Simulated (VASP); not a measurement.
# Al2O3 (R3m) in VASP: single point with PBEsol

Aim: the single point of Al2O3 with PBEsol.

Everything below comes from runs of VASP 6.6.1. Logs are shortened: lines on timing, memory, paths and dates and some standing lists are left out, and cuts for length are marked.

## Step 1: The cell of the first run

Symmetry: R3m, No. 160, trigonal system. Conventional cell: a = 3.002 Å, b = 3.002 Å, c = 17.300 Å, α = 90.00°, β = 90.00°, γ = 120.00°. Within 2.6 Å of Al (site symmetry 3m) lie 6 O at 1.96 to 1.98 Å. Within 2.3 Å of Al (site symmetry 3m) lie 5 O at 1.73 to 1.96 Å. Within 2.3 Å of O (site symmetry 3m) lie 3 Al at 1.73 Å. O (site symmetry 3m) has 4 Al at 1.92 to 1.98 Å and 6 O at 2.56 to 2.61 Å within 2.7 Å. Within 2.6 Å of O (site symmetry 3m) lie 4 Al at 1.96 Å and 6 O at 2.56 to 2.60 Å.

## Step 2: Single point, PBEsol

Input file INCAR:

```
PREC = Accurate ; ENCUT = 600
EDIFF = 1E-6 ; ISMEAR = 0
SIGMA = 0.01 ; LREAL = False
LASPH = True ; NELM = 120
ALGO = Normal ; ISIF = 2
LWAVE = False ; LCHARG = True
GGA = PS ; LELF = True
LVHAR = True ; NBANDS = 20
GGA_COMPAT = False
```

Input file KPOINTS:

```
Automatic mesh
0
Gamma
  9 9 9
```

Input file POSCAR:

```
Al2O3
1.0
    1.5008432500      0.8665122500      5.7667137800
   -1.5008432500      0.8665122500      5.7667137800
    0.0000000000     -1.7330245100      5.7667137800
Al O
2 3
Direct
    0.8070612800      0.8070612800      0.8070612800
    0.3067396100      0.3067396100      0.3067396100
    0.9718274100      0.9718274100      0.9718274100
    0.4178758700      0.4178758700      0.4178758700
    0.1934948100      0.1934948100      0.1934948100
```

Potentials or basis: VASP PAW PBE potentials, release 64 (Al, O).

Run with:

```console
$ cat potpaw_PBE.64/Al/POTCAR potpaw_PBE.64/O/POTCAR > POTCAR
$ mpirun -np 1 vasp_std > vasp.out
```

OUTCAR:

```text
PREC = Accurate
   ENCUT = 600
   EDIFF = 1E-6
   ISMEAR = 0
   LREAL = False
   LASPH = True
   NELM = 120
   ISIF = 2
   GGA = PS

 ion  position               nearest neighbor table
   1  0.807  0.807  0.807-   5 1.96   5 1.96   5 1.96   4 1.98   4 1.98   4 1.98   2 3.36   2 3.36
                             2 3.36
   2  0.307  0.307  0.307-   3 1.73   3 1.73   3 1.73   4 1.92   5 1.96   1 3.36   1 3.36   1 3.36

   3  0.972  0.972  0.972-   2 1.73   2 1.73   2 1.73
   4  0.418  0.418  0.418-   2 1.92   1 1.98   1 1.98   1 1.98
   5  0.193  0.193  0.193-   2 1.96   1 1.96   1 1.96   1 1.96

  LATTYP: Found a trigonal (rhomboedric) cell.
 ALAT       =     6.0214916558
 COS(alpha) =     0.8757511180

  Lattice vectors:

 A1 = (   1.5008432500,   0.8665122500,   5.7667137800)
 A2 = (  -1.5008432500,   0.8665122500,   5.7667137800)
 A3 = (   0.0000000000,  -1.7330245100,   5.7667137800)

Analysis of symmetry for initial positions (statically):
=====================================================================
 Subroutine PRICEL returns:
 Original cell was already a primitive cell.

 Routine SETGRP: Setting up the symmetry group for a
 trigonal (rhombohedral) supercell.

 Subroutine GETGRP returns: Found  6 space group operations
 (whereof  6 operations were pure point group operations)
 out of a pool of 12 trial point group operations.

The static configuration has the point symmetry C_3v.

Analysis of symmetry for dynamics (positions and initial velocities):
=====================================================================
 Subroutine PRICEL returns:
 Original cell was already a primitive cell.

 Routine SETGRP: Setting up the symmetry group for a
 trigonal (rhombohedral) supercell.

 Subroutine GETGRP returns: Found  6 space group operations
 (whereof  6 operations were pure point group operations)
 out of a pool of 12 trial point group operations.

The dynamic configuration has the point symmetry C_3v.

 Subroutine INISYM returns: Found  6 space group operations
 (whereof  6 operations are pure point group operations),
 and found     1 'primitive' translations

----------------------------------------------------------------------------------------

                                     Primitive cell

  volume of cell :      44.9976

  direct lattice vectors                    reciprocal lattice vectors
     1.500843250  0.866512250  5.766713780     0.333146050  0.192341962  0.057802996
    -1.500843250  0.866512250  5.766713780    -0.333146050  0.192341962  0.057802996
     0.000000000 -1.733024510  5.766713780     0.000000000 -0.384683923  0.057802996

  length of vectors
     6.021491656  6.021491656  6.021491657     0.389002451  0.389002451  0.389002452

  position of ions in fractional coordinates (direct lattice)
     0.807061280  0.807061280  0.807061280
     0.306739610  0.306739610  0.306739610
     0.971827410  0.971827410  0.971827410
     0.417875870  0.417875870  0.417875870
     0.193494810  0.193494810  0.193494810

  ion indices of the primitive-cell ions
   primitive index   ion index
                 1           1
                 2           2
                 3           3
                 4           4
                 5           5

----------------------------------------------------------------------------------------

 KPOINTS: Automatic mesh

Automatic generation of k-mesh.
 Grid dimensions read from file:
 generate k-points for:    9    9    9

 Generating k-lattice:

  Cartesian coordinates                     Fractional coordinates (reciprocal lattice)
     0.037016228  0.021371329  0.006422555     0.111111111  0.000000000 -0.000000000
    -0.037016228  0.021371329  0.006422555     0.000000000  0.111111111 -0.000000000
     0.000000000 -0.042742658  0.006422555    -0.000000000 -0.000000000  0.111111111

  Length of vectors
     0.043222495  0.043222495  0.043222495

  Shift w.r.t. Gamma in fractional coordinates (k-lattice)
     0.000000000  0.000000000  0.000000000

 Subroutine IBZKPT returns following result:
 ===========================================

 Found     85 irreducible k-points:

 Following reciprocal coordinates:
            Coordinates               Weight
  0.000000  0.000000  0.000000      1.000000
  0.111111  0.000000  0.000000      6.000000
  0.222222 -0.000000  0.000000      6.000000
  0.333333  0.000000  0.000000      6.000000
  0.444444 -0.000000  0.000000      6.000000
  0.111111  0.111111 -0.000000      6.000000
[... 16 lines left out ...]
 -0.333333  0.333333  0.000000      6.000000
  0.444444  0.444444  0.000000      6.000000
 [... further k-points ...]
   k-points           NKPTS =     85   k-points in BZ     NKDIM =     85   number of bands    NBANDS=     20
   number of dos      NEDOS =    301   number of ions     NIONS =      5
   total plane-waves  NPLWV = 110592
   dimension x,y,z NGX =    48 NGY =   48 NGZ =   48
   dimension x,y,z NGXF=    96 NGYF=   96 NGZF=   96
   ions per type =               2   3
   NGX,Y,Z   is equivalent  to a cutoff of  13.25, 13.25, 13.25 a.u.
   NGXF,Y,Z  is equivalent  to a cutoff of  26.50, 26.50, 26.50 a.u.
 SYSTEM =  unknown system
   PREC   = accura    normal or accurate (medium, high low for compatibility)
   ISTART =      0    job   : 0-new  1-cont  2-samecut
   ICHARG =      2    charge: 1-file 2-atom 10-const
   ISPIN  =      1    spin polarized calculation?
   LNONCOLLINEAR =      F non collinear calculations
   LSORBIT =      F    spin-orbit coupling
   LASPH  =      T    aspherical Exc in radial PAW
   ENCUT  =  600.0 eV  44.10 Ry    6.64 a.u.  12.03 12.03 12.03*2*pi/ulx,y,z
   NELM   =    120;   NELMIN=  2; NELMDL= -5     # of ELM steps
   EDIFF  = 0.1E-05   stopping-criterion for ELM
   LREAL  =      F    real-space projection
   EDIFFG = 0.1E-04   stopping-criterion for IOM
   NSW    =      0    number of steps for IOM
   IBRION =     -1    ionic relax: 0-MD 1-quasi-New 2-CG
   NFREE  =      0    steps in history (QN), initial steepest desc. (CG)
   ISIF   =      2    stress and relaxation
   ISYM   =      2    0-nonsym 1-usesym 2-fastsym
   POTIM  = 0.5000    time-step for ionic-motion
   TEBEG  =    0.0;   TEEND  =   0.0 temperature during run
   PSTRESS=    0.0 pullay stress
   NELECT =      24.0000    total number of electrons
   NUPDOWN=      -1.0000    fix difference up-down
   EMIN   =  10.00;   EMAX   =-10.00  energy-range for DOS
   EFERMI =   0.00;   METHOD = LEGACY
   ISMEAR =     0;   SIGMA  =   0.01  broadening in eV -4-tet -1-fermi 0-gaus
   EFERMI_NEDOS =   21; number of points for ismear=-14 and -15
   IALGO  =     38    algorithm
   IMIX   =      4    mixing-type and parameters
     AMIX     =   0.40;   BMIX     =  1.00
     AMIX_MAG =   1.60;   BMIX_MAG =  1.00
  volume/ion in A,a.u.               =       9.00        60.73
  Fermi-wavevector in a.u.,A,eV,Ry     =   1.327645  2.508886 23.982196  1.762642
  Thomas-Fermi vector in A             =   2.456942
   LORBIT       =      0    0 simple, 1 ext, 2 COOP (PROOUT), +10 PAW based schemes
   GGA     = PS    functional components
   LHFCALC =     F    Hartree Fock is set to
   AEXX    =    0.0000 exact exchange contribution
   IVDW    =     0    specifies the selected vdW correction
   LEPSILON=     F    determine dielectric tensor
   LRPA    =     F    only Hartree local field effects (RPA)
 non-spin polarized calculation
 Gauss-broadening in eV      SIGMA  =   0.01
  energy-cutoff  :      600.00
  volume of cell :       45.00
 maximum number of plane-waves:      1526
   NGX = 23   NGY = 23   NGZ = 23

 number of electron      24.0000000 magnetization

 Free energy of the ion-electron system (eV)
  ---------------------------------------------------
  ext. energy  EPLUGINS =         0.00000000
  ---------------------------------------------------
  free energy    TOTEN  =       -38.79167844 eV

  energy without entropy =      -38.79167844  energy(sigma->0) =      -38.79167844

 E-fermi :   6.3457     XC(G=0): -11.6124

 val. band max:        6.2302820008   @ k =   0.0000   0.0000   0.0000
 cond. band min:      10.4140529491   @ k =   0.0000   0.0000   0.0000
 fundamental gap:      4.1837709483
 Fermi energy:         6.3456758169

 k-point     1 :       0.0000    0.0000    0.0000
  band No.  band energies     occupation
      1     -13.5780      2.00000
      2     -11.7956      2.00000
      3     -10.6369      2.00000
      4       1.1517      2.00000
      5       1.7112      2.00000
      6       2.3262      2.00000
[... 12 lines left out ...]
     19      20.0858      0.00000
     20      20.0858      0.00000

 k-point     2 :       0.1111    0.0000    0.0000
  band No.  band energies     occupation
      1     -13.4486      2.00000
      2     -11.7243      2.00000
      3     -10.5841      2.00000
      4       0.8246      2.00000
      5       1.6092      2.00000
      6       2.2477      2.00000
[... 12 lines left out ...]
     19      20.0956      0.00000
     20      20.4264      0.00000

 k-point     3 :       0.2222   -0.0000    0.0000
  band No.  band energies     occupation
      1     -13.0938      2.00000
      2     -11.5297      2.00000
      3     -10.4699      2.00000
      4       0.0957      2.00000
      5       1.2234      2.00000
      6       2.0592      2.00000
[... 12 lines left out ...]
     19      20.0443      0.00000
     20      20.4861      0.00000

 k-point     4 :       0.3333    0.0000    0.0000
  band No.  band energies     occupation
      1     -12.6264      2.00000
      2     -11.2662      2.00000
      3     -10.4053      2.00000
      4      -0.6967      2.00000
      5       0.7371      2.00000
      6       1.5903      2.00000
[... 429 lines left out ...]
 k-point    23 :      -0.3333    0.3333    0.0000
  band No.  band energies     occupation
      1     -12.0324      2.00000
      2     -10.7095      2.00000
      3     -10.6207      2.00000
      4      -0.4384      2.00000
      5      -0.2466      2.00000
      6       0.8274      2.00000
[... 12 lines left out ...]
     19      20.2325      0.00000
     20      20.5274      0.00000

 k-point    24 :       0.4444    0.4444    0.0000
  band No.  band energies     occupation
      1     -12.2441      2.00000
      2     -11.0688      2.00000
      3     -10.4499      2.00000
      4      -1.1029      2.00000
      5       0.1338      2.00000
      6       1.2206      2.00000
[... 12 lines left out ...]
     19      19.5033      0.00000
     20      21.3822      0.00000

 [... further k-points ...]

------------------------ aborting loop because EDIFF is reached ----------------------------------------

  FORCE on cell =-STRESS in cart. coord.  units (eV):
  Direction    XX          YY          ZZ          XY          YZ          ZX
  --------------------------------------------------------------------------------------
  -------------------------------------------------------------------------------------
  Total        0.8785129      0.8785129      0.3401962      0.0000000     -0.0000000      0.0000000
  in kB       31.2801651     31.2801650     12.1129632      0.0000000     -0.0000000      0.0000000
  external PRESSURE =      24.8910978 kB  Pullay stress =       0.0000000 kB

 VOLUME and BASIS-vectors are now :
 -----------------------------------------------------------------------------
  energy-cutoff  :      600.00
  volume of cell :       45.00
      direct lattice vectors                 reciprocal lattice vectors
     1.500843250  0.866512250  5.766713780     0.333146050  0.192341962  0.057802996
    -1.500843250  0.866512250  5.766713780    -0.333146050  0.192341962  0.057802996
     0.000000000 -1.733024510  5.766713780     0.000000000 -0.384683923  0.057802996

 POSITION                                       TOTAL-FORCE (eV/Angst)
 -----------------------------------------------------------------------------------
      0.00000     -0.00000     13.96227         0.000000      0.000000     -0.019575
      0.00000     -0.00000      5.30664         0.000000      0.000000     -0.000252
      0.00000     -0.00000     16.81275         0.000000      0.000000     -0.011925
      0.00000     -0.00000      7.22931         0.000000      0.000000     -0.027484
      0.00000     -0.00000      3.34749         0.000000     -0.000000      0.059237
 -----------------------------------------------------------------------------------
    total drift:                                0.000000     -0.000000     -0.000081

  FREE ENERGIE OF THE ION-ELECTRON SYSTEM (eV)
  ---------------------------------------------------
  free  energy   TOTEN  =       -38.7916784362 eV

  energy  without entropy=      -38.7916784362  energy(sigma->0) =      -38.79167844
```

It took 3.5 min on 1 thread of AMD EPYC 7R13 (Zen 3), shared host; peak memory 0.3 GiB.

What came out:

| Property | Result |
| --- | --- |
| Free energy | -38.7917 eV |
| Pressure | 2.5 GPa |
| Largest force | 0.059 eV/Å |
| Band gap on the k mesh | 4.18 eV |

Forces in eV/Å, atoms in the order of the input:
```
Al   0.000  0.000 -0.020
Al   0.000  0.000  0.000
O    0.000  0.000 -0.012
O    0.000  0.000 -0.027
O    0.000  0.000  0.059
```

Stress tensor (GPa, compression positive):
```
3.13 0.00 0.00
0.00 3.13 0.00
0.00 0.00 1.21
```

Caveat: the PAW data sets were made with another functional, which shifts forces and pressure a little.
